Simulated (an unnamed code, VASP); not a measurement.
**One calculation of LaHfSb3, two programs**

INCAR

```
SYSTEM = LaHfSb3
PREC = Accurate ; ENCUT = 600
EDIFF = 1E-7 ; ISMEAR = 0
SIGMA = 0.1 ; LREAL = .False.
LASPH = .True. ; NELM = 100
ALGO = Normal ; ISIF = 3
LWAVE = .False. ; LCHARG = .False.
GGA = PE ; IBRION = 2
NSW = 90 ; EDIFFG = -0.04
```

KPOINTS

```
regular mesh
0
Gamma
  4 4 4
  0 0 0
```

File POSCAR:

```
LaHfSb3
1.0
    5.0184228000      0.0000000000      0.0000000000
    0.0000000000      5.0184228000      0.0000000000
    0.0000000000      0.0000000000      5.0184228000
La Hf Sb
1 1 3
Direct
    0.5000000000      0.5000000000      0.5000000000
    0.0000000000      0.0000000000      0.0000000000
    0.0000000000      0.5000000000      0.5000000000
    0.5000000000      0.0000000000      0.5000000000
    0.5000000000      0.5000000000      0.0000000000
```

Input for the unnamed code:

```yaml
crystal:
  lattice:
    - [5.0184228, 0.0, 0.0]
    - [0.0, 5.0184228, 0.0]
    - [0.0, 0.0, 5.0184228]
  atoms:
    - { symbol: La, position: [0.5, 0.5, 0.5] }
    - { symbol: Hf, position: [0.0, 0.0, 0.0] }
    - { symbol: Sb, position: [0.0, 0.5, 0.5] }
    - { symbol: Sb, position: [0.5, 0.0, 0.5] }
    - { symbol: Sb, position: [0.5, 0.5, 0.0] }
basis:
  ecutwfc: 420
kpoints:
  mp_grid: { grid: [4, 4, 4] }
hamiltonian:
  xc: pbe
scf:
  occupations: { method: gaussian, width: 0.1 }
  lower_state_search: "off"
output:
  forces: true
  stress: true
  eigenvalues: true
relax:
  adjacent_minimum: "off"
  f_tol: 0.04
  max_steps: 70
  cell: { stress_tol: 0.4 }
```

Change from the starting cell: species swapped into the CeBPd3 type (Pm-3m, No. 221).

Alike in both runs: task relaxation of cell and atoms; functional PBE; k mesh 4 × 4 × 4; occupations gaussian, width 0.1 eV; no spin polarisation.

|  | VASP | unnamed code |
| --- | --- | --- |
| version | VASP 6.6.1 | unnamed code |
| potentials or method | VASP PAW PBE potentials, release 64 (La, Hf_pv, Sb), cutoff 600 eV | scalar-relativistic, plane waves, PAW |
| valence electrons in the cell | 36 | 82 |

|  | VASP | unnamed code | unnamed code less VASP |
| --- | --- | --- | --- |
| gap on the k mesh at the Fermi level, each at its own relaxed structure (eV) | none | none | - |
| relaxed volume (Å³/atom) | 39.62 | 39.73 | +0.110 |
| relaxed length of the cell vector where the two differ most in proportion (Å) | 5.829 | 5.835 | +0.0054 |

A gap of «none» marks a metal or a gap that the smearing closes. VASP's potentials hold 36 valence electrons a cell and the unnamed code's 82, so a difference there can come from the potentials and not from the codes.

Spin-orbit coupling is off throughout. Noted on VASP's run: the volume moved by over 15 %.

Cost of the runs:

|  | unnamed code | VASP |
| --- | --- | --- |
| wall time | 59 s | not given |
| run on | 1 thread | 1 core |
| processor | Arm Neoverse V1 | Intel Xeon Platinum 8259CL (Skylake/Cascade Lake) |
| launch command | `dft run input.yaml --threads 1 --pin off --max-ram 2048MiB --backend cpu --events-out ev --progress --plain --runs-dir out` | `mpirun -np 1 vasp_std > vasp.out` |

Each run was timed once on a host shared with other jobs, which can slow it. The unnamed code's time covers its whole relaxation, of 9 steps. The unnamed code was a development build. These times show the scale of the cost.
